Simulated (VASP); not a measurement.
# GaP in VASP: a series of runs

The runs below take GaP through single point, with PBE.

Everything below comes from runs of VASP 6.6.1. Logs are shortened: lines on timing, memory, paths and dates and some standing lists are left out, and cuts for length are marked.

### 1 The cell of the first run

The cell holds a slab with vacuum, 2 atoms: a = 3.886 Å, b = 3.886 Å, c = 28.000 Å, α = 90.00°, β = 90.00°, γ = 120.00°.

### 2 Single point, PBE

Contents of INCAR:

```
  ALGO = Normal
  DIPOL = 0.5 0.5 0.500
  EDIFF = 1E-6
  ENCUT = 400
  GGA = PE
  GGA_COMPAT = False
  IDIPOL = 3
  ISIF = 2
  ISMEAR = 0
  LASPH = True
  LCHARG = False
  LDIPOL = True
  LREAL = False
  LWAVE = False
  NBANDS = 16
  NELM = 120
  NELMDL = -8
  PREC = Accurate
  SIGMA = 0.02
```

Contents of KPOINTS:

```
k-points
0
Gamma
  9 9 1
```

Contents of POSCAR:

```
GaP
1.0
    3.8862588694      0.0000000000      0.0000000000
   -1.9431294347      3.3655989066      0.0000000000
    0.0000000000      0.0000000000     28.0000000000
Ga P
1 1
Direct
    0.3333333333      0.6666666667      0.5081785714
    0.6666666667      0.3333333333      0.4918214286
```

Potentials or basis: VASP PAW PBE potentials, release 64 (Ga_d, P).

Run with:

```bash
> cat potpaw_PBE.64/Ga_d/POTCAR potpaw_PBE.64/P/POTCAR > POTCAR
> mpirun -np 1 vasp_std > vasp.out
```

OUTCAR:

```text
EDIFF = 1E-6
   ENCUT = 400
   GGA = PE
   ISIF = 2
   ISMEAR = 0
   LASPH = True
   LREAL = False
   NELM = 120
   NELMDL = -8
   PREC = Accurate

 ion  position               nearest neighbor table
   1  0.333  0.667  0.508-   2 2.29   2 2.29   2 2.29
   2  0.667  0.333  0.492-   1 2.29   1 2.29   1 2.29

  LATTYP: Found a hexagonal cell.
 ALAT       =     3.8862588694
 C/A-ratio  =     7.2048725885

  Lattice vectors:

 A1 = (   3.8862588694,   0.0000000000,   0.0000000000)
 A2 = (  -1.9431294347,   3.3655989066,   0.0000000000)
 A3 = (   0.0000000000,   0.0000000000,  28.0000000000)

Analysis of symmetry for initial positions (statically):
=====================================================================
 Subroutine PRICEL returns:
 Original cell was already a primitive cell.

 Routine SETGRP: Setting up the symmetry group for a
 hexagonal supercell.

 Subroutine GETGRP returns: Found  6 space group operations
 (whereof  6 operations were pure point group operations)
 out of a pool of 24 trial point group operations.

The static configuration has the point symmetry C_3v.

Analysis of symmetry for dynamics (positions and initial velocities):
=====================================================================
 Subroutine PRICEL returns:
 Original cell was already a primitive cell.

 Routine SETGRP: Setting up the symmetry group for a
 hexagonal supercell.

 Subroutine GETGRP returns: Found  6 space group operations
 (whereof  6 operations were pure point group operations)
 out of a pool of 24 trial point group operations.

The dynamic configuration has the point symmetry C_3v.

 Subroutine INISYM returns: Found  6 space group operations
 (whereof  6 operations are pure point group operations),
 and found     1 'primitive' translations

----------------------------------------------------------------------------------------

                                     Primitive cell

  volume of cell :     366.2285

  direct lattice vectors                    reciprocal lattice vectors
     3.886258869  0.000000000  0.000000000     0.257316878  0.148561969  0.000000000
    -1.943129435  3.365598907  0.000000000     0.000000000  0.297123938  0.000000000
     0.000000000  0.000000000 28.000000000     0.000000000  0.000000000  0.035714286

  length of vectors
     3.886258869  3.886258869 28.000000000     0.297123938  0.297123938  0.035714286

  position of ions in fractional coordinates (direct lattice)
     0.333333333  0.666666667  0.508178571
     0.666666667  0.333333333  0.491821429

  ion indices of the primitive-cell ions
   primitive index   ion index
                 1           1
                 2           2

----------------------------------------------------------------------------------------

 KPOINTS: k-points

Automatic generation of k-mesh.
 Grid dimensions read from file:
 generate k-points for:    9    9    1

 Generating k-lattice:

  Cartesian coordinates                     Fractional coordinates (reciprocal lattice)
     0.028590764  0.016506885  0.000000000     0.111111111  0.000000000  0.000000000
     0.000000000  0.033013771  0.000000000     0.000000000  0.111111111  0.000000000
     0.000000000  0.000000000  0.035714286     0.000000000  0.000000000  1.000000000

  Length of vectors
     0.033013771  0.033013771  0.035714286

  Shift w.r.t. Gamma in fractional coordinates (k-lattice)
     0.000000000  0.000000000  0.000000000

 Subroutine IBZKPT returns following result:
 ===========================================

 Found     12 irreducible k-points:

 Following reciprocal coordinates:
            Coordinates               Weight
  0.000000  0.000000  0.000000      1.000000
  0.111111 -0.000000  0.000000      6.000000
  0.222222 -0.000000  0.000000      6.000000
  0.333333 -0.000000  0.000000      6.000000
  0.444444 -0.000000  0.000000      6.000000
  0.111111  0.111111  0.000000      6.000000
  0.222222  0.111111  0.000000     12.000000
  0.333333  0.111111  0.000000     12.000000
  0.444444  0.111111  0.000000      6.000000
  0.222222  0.222222  0.000000      6.000000
  0.333333  0.222222  0.000000     12.000000
  0.333333  0.333333  0.000000      2.000000
   k-points           NKPTS =     12   k-points in BZ     NKDIM =     12   number of bands    NBANDS=     16
   number of dos      NEDOS =    301   number of ions     NIONS =      2
   total plane-waves  NPLWV = 150528
   dimension x,y,z NGX =    28 NGY =   28 NGZ =  192
   dimension x,y,z NGXF=    56 NGYF=   56 NGZF=  384
   ions per type =               1   1
   NGX,Y,Z   is equivalent  to a cutoff of  11.98, 11.98, 11.40 a.u.
   NGXF,Y,Z  is equivalent  to a cutoff of  23.96, 23.96, 22.80 a.u.
 SYSTEM =  unknown system
   PREC   = accura    normal or accurate (medium, high low for compatibility)
   ISTART =      0    job   : 0-new  1-cont  2-samecut
   ICHARG =      2    charge: 1-file 2-atom 10-const
   ISPIN  =      1    spin polarized calculation?
   LNONCOLLINEAR =      F non collinear calculations
   LSORBIT =      F    spin-orbit coupling
   LASPH  =      T    aspherical Exc in radial PAW
   ENCUT  =  400.0 eV  29.40 Ry    5.42 a.u.   6.34  6.34 45.66*2*pi/ulx,y,z
   NELM   =    120;   NELMIN=  2; NELMDL= -8     # of ELM steps
   EDIFF  = 0.1E-05   stopping-criterion for ELM
   LREAL  =      F    real-space projection
   EDIFFG = 0.1E-04   stopping-criterion for IOM
   NSW    =      0    number of steps for IOM
   IBRION =     -1    ionic relax: 0-MD 1-quasi-New 2-CG
   NFREE  =      0    steps in history (QN), initial steepest desc. (CG)
   ISIF   =      2    stress and relaxation
   ISYM   =      2    0-nonsym 1-usesym 2-fastsym
   POTIM  = 0.5000    time-step for ionic-motion
   TEBEG  =    0.0;   TEEND  =   0.0 temperature during run
   PSTRESS=    0.0 pullay stress
   NELECT =      18.0000    total number of electrons
   NUPDOWN=      -1.0000    fix difference up-down
   EMIN   =  10.00;   EMAX   =-10.00  energy-range for DOS
   EFERMI =   0.00;   METHOD = LEGACY
   ISMEAR =     0;   SIGMA  =   0.02  broadening in eV -4-tet -1-fermi 0-gaus
   EFERMI_NEDOS =   21; number of points for ismear=-14 and -15
   IALGO  =     38    algorithm
   IMIX   =      4    mixing-type and parameters
     AMIX     =   0.40;   BMIX     =  1.00
     AMIX_MAG =   1.60;   BMIX_MAG =  1.00
  volume/ion in A,a.u.               =     183.11      1235.72
  Fermi-wavevector in a.u.,A,eV,Ry     =   0.599674  1.133219  4.892770  0.359608
  Thomas-Fermi vector in A             =   1.651244
   LORBIT       =      0    0 simple, 1 ext, 2 COOP (PROOUT), +10 PAW based schemes
   GGA     = PE    functional components
   LHFCALC =     F    Hartree Fock is set to
   AEXX    =    0.0000 exact exchange contribution
   IVDW    =     0    specifies the selected vdW correction
   LEPSILON=     F    determine dielectric tensor
   LRPA    =     F    only Hartree local field effects (RPA)
 non-spin polarized calculation
 Gauss-broadening in eV      SIGMA  =   0.02
  energy-cutoff  :      400.00
  volume of cell :      366.23
 maximum number of plane-waves:      6691
 NGX is ok and might be reduce to    28
   NGX = 13   NGY = 13   NGZ = 91

 dipolmoment           0.000000      0.000000      0.000001 electrons x Angstroem

 number of electron      17.9999996 magnetization

 dipolmoment           0.000000      0.000000     -0.065565 electrons x Angstroem

 Free energy of the ion-electron system (eV)
  ---------------------------------------------------
  ext. energy  EPLUGINS =         0.00000000
  ---------------------------------------------------
  free energy    TOTEN  =        -8.25754468 eV

  energy without entropy =       -8.25754468  energy(sigma->0) =       -8.25754468

 E-fermi :  -4.1848     XC(G=0):  -1.5793

 val. band max:       -4.2881509337   @ k =   0.3333   0.3333   0.0000
 cond. band min:      -2.4566551753   @ k =   0.0000   0.0000   0.0000
 fundamental gap:      1.8314957584
 Fermi energy:        -4.1847698705

 k-point     1 :       0.0000    0.0000    0.0000
  band No.  band energies     occupation
      1     -18.7280      2.00000
      2     -18.6015      2.00000
      3     -18.6015      2.00000
      4     -18.5399      2.00000
      5     -18.5399      2.00000
      6     -15.2099      2.00000
[... 8 lines left out ...]
     15       1.0172      0.00000
     16       1.4238      0.00000

 k-point     2 :       0.1111   -0.0000    0.0000
  band No.  band energies     occupation
      1     -18.7219      2.00000
      2     -18.6054      2.00000
      3     -18.5986      2.00000
      4     -18.5418      2.00000
      5     -18.5370      2.00000
      6     -15.0824      2.00000
[... 8 lines left out ...]
     15       1.1831      0.00000
     16       1.5166      0.00000

 k-point     3 :       0.2222   -0.0000    0.0000
  band No.  band energies     occupation
      1     -18.7087      2.00000
      2     -18.6136      2.00000
      3     -18.5930      2.00000
      4     -18.5464      2.00000
      5     -18.5279      2.00000
      6     -14.7103      2.00000
[... 8 lines left out ...]
     15       1.9977      0.00000
     16       2.3237      0.00000

 k-point     4 :       0.3333   -0.0000    0.0000
  band No.  band energies     occupation
      1     -18.6989      2.00000
      2     -18.6194      2.00000
      3     -18.5889      2.00000
      4     -18.5513      2.00000
      5     -18.5149      2.00000
      6     -14.1475      2.00000
[... 8 lines left out ...]
     15       3.0361      0.00000
     16       3.1871      0.00000

 k-point     5 :       0.4444   -0.0000    0.0000
  band No.  band energies     occupation
      1     -18.6963      2.00000
      2     -18.6203      2.00000
      3     -18.5874      2.00000
      4     -18.5541      2.00000
      5     -18.5053      2.00000
      6     -13.6040      2.00000
[... 8 lines left out ...]
     15       3.6619      0.00000
     16       4.1423      0.00000

 k-point     6 :       0.1111    0.1111    0.0000
  band No.  band energies     occupation
      1     -18.7120      2.00000
      2     -18.6117      2.00000
      3     -18.5945      2.00000
      4     -18.5448      2.00000
      5     -18.5312      2.00000
      6     -14.8320      2.00000
[... 8 lines left out ...]
     15       1.5481      0.00000
     16       2.1553      0.00000

 k-point     7 :       0.2222    0.1111    0.0000
  band No.  band energies     occupation
      1     -18.6992      2.00000
      2     -18.6192      2.00000
      3     -18.5905      2.00000
      4     -18.5490      2.00000
      5     -18.5208      2.00000
      6     -14.3584      2.00000
[... 8 lines left out ...]
     15       2.1621      0.00000
     16       2.7547      0.00000

 k-point     8 :       0.3333    0.1111    0.0000
  band No.  band energies     occupation
      1     -18.6919      2.00000
      2     -18.6223      2.00000
      3     -18.5889      2.00000
      4     -18.5522      2.00000
      5     -18.5107      2.00000
      6     -13.7699      2.00000
[... 8 lines left out ...]
     15       3.2601      0.00000
     16       3.6621      0.00000

 k-point     9 :       0.4444    0.1111    0.0000
  band No.  band energies     occupation
      1     -18.6903      2.00000
      2     -18.6224      2.00000
      3     -18.5886      2.00000
      4     -18.5533      2.00000
      5     -18.5065      2.00000
      6     -13.4372      2.00000
[... 8 lines left out ...]
     15       4.0841      0.00000
     16       4.1488      0.00000

 k-point    10 :       0.2222    0.2222    0.0000
  band No.  band energies     occupation
      1     -18.6870      2.00000
      2     -18.6249      2.00000
      3     -18.5901      2.00000
      4     -18.5506      2.00000
      5     -18.5146      2.00000
      6     -13.8372      2.00000
[... 8 lines left out ...]
     15       2.7180      0.00000
     16       3.0806      0.00000

 k-point    11 :       0.3333    0.2222    0.0000
  band No.  band energies     occupation
      1     -18.6788      2.00000
      2     -18.6277      2.00000
      3     -18.5908      2.00000
      4     -18.5509      2.00000
      5     -18.5119      2.00000
      6     -13.3529      2.00000
[... 8 lines left out ...]
     15       3.8050      0.00000
     16       4.1331      0.00000

 k-point    12 :       0.3333    0.3333    0.0000
  band No.  band energies     occupation
      1     -18.6708      2.00000
      2     -18.6314      2.00000
      3     -18.5919      2.00000
      4     -18.5496      2.00000
      5     -18.5140      2.00000
      6     -13.1525      2.00000
[... 8 lines left out ...]
     15       4.1976      0.00000
     16       4.2501      0.00000

------------------------ aborting loop because EDIFF is reached ----------------------------------------

 vacuum level on the upper side and lower side of the slab       (xc-potential included)        -0.450         0.438

  FORCE on cell =-STRESS in cart. coord.  units (eV):
  Direction    XX          YY          ZZ          XY          YZ          ZX
  --------------------------------------------------------------------------------------
  -------------------------------------------------------------------------------------
  Total       -0.0448150     -0.0448150     -0.1010557     -0.0000000     -0.0000000     -0.0000000
  in kB       -0.1960568     -0.1960568     -0.4420989     -0.0000000     -0.0000000     -0.0000000
  external PRESSURE =      -0.2780708 kB  Pullay stress =       0.0000000 kB

 VOLUME and BASIS-vectors are now :
 -----------------------------------------------------------------------------
  energy-cutoff  :      400.00
  volume of cell :      366.23
      direct lattice vectors                 reciprocal lattice vectors
     3.886258869  0.000000000  0.000000000     0.257316878  0.148561969  0.000000000
    -1.943129435  3.365598907  0.000000000     0.000000000  0.297123938  0.000000000
     0.000000000  0.000000000 28.000000000     0.000000000  0.000000000  0.035714286

 POSITION                                       TOTAL-FORCE (eV/Angst)
 -----------------------------------------------------------------------------------
     -0.00000      2.24373     14.22900         0.000000     -0.000000     -0.103435
      1.94313      1.12187     13.77100        -0.000000      0.000000      0.103435
 -----------------------------------------------------------------------------------
    total drift:                               -0.000002      0.000001     -0.000456

  FREE ENERGIE OF THE ION-ELECTRON SYSTEM (eV)
  ---------------------------------------------------
  free  energy   TOTEN  =        -8.2575446781 eV

  energy  without entropy=       -8.2575446781  energy(sigma->0) =       -8.25754468

 vacuum level on the upper side and lower side of the slab         0.592         1.501
```

Wall time 1.7 min (1 thread of Intel Xeon (Emerald Rapids), shared host); peak memory 0.39 GiB.

What came out:

| Quantity | Value |
| --- | --- |
| Free energy | -8.2575 eV |
| Largest force | 0.103 eV/Å |
| Band gap on the k mesh | 1.83 eV (least direct gap 2.13 eV) |

Forces in eV/Å, atoms in the order of the input:
```
Ga   0.000  0.000 -0.103
P    0.000  0.000  0.103
```

### 3 Single point, PBE

Contents of INCAR:

```
SYSTEM = GaP
PREC = Accurate
ENCUT = 400
EDIFF = 1E-6
ISMEAR = 0
SIGMA = 0.1
LREAL = .FALSE.
LASPH = .TRUE.
NELM = 120
ALGO = Normal
ISIF = 2
LWAVE = .FALSE.
LCHARG = .TRUE.
LDIPOL = .TRUE.
IDIPOL = 3
DIPOL = 0.5 0.5 0.500
GGA = PE
LELF = .TRUE.
LVHAR = .TRUE.
LVACPOTAV = .TRUE.
NBANDS = 16
GGA_COMPAT = .FALSE.
NELMDL = -8
```

Contents of KPOINTS:

```
regular mesh
0
G
  6 6 1
  0 0 0
```

POSCAR is that of step 2.

Potentials or basis: VASP PAW PBE potentials, release 64 (Ga_d, P).

Run with:

```bash
> cat potpaw_PBE.64/Ga_d/POTCAR potpaw_PBE.64/P/POTCAR > POTCAR
> mpirun -np 1 vasp_std > vasp.out
```

It took 61 s on 1 thread of Intel Xeon 8481C, shared host; peak memory 0.38 GiB.

It converged, with:

```yaml
Free_energy: -8.2484 eV
Largest_force: 0.102 eV/Å
Band_gap_on_the_k_mesh: 1.83 eV (least direct gap 2.13 eV)
```

Forces on the atoms (eV/Å):
```
Ga   0.000  0.000 -0.102
P    0.000  0.000  0.102
```

Levels at points of the mesh, in eV from the valence-band top:
```csv
k point,band 5,band 6,band 7,band 8,band 9,band 10,band 11,band 12,band 13,band 14
"(0.00, 0.00, 0.00)",-14.25,-10.92,-2.32,-0.31,-0.31,1.83,3.68,4.97,4.97,4.98
"(0.50, 0.00, 0.00)",-14.22,-9.22,-6.05,-1.76,-0.44,2.03,2.77,6.70,7.44,8.22
```
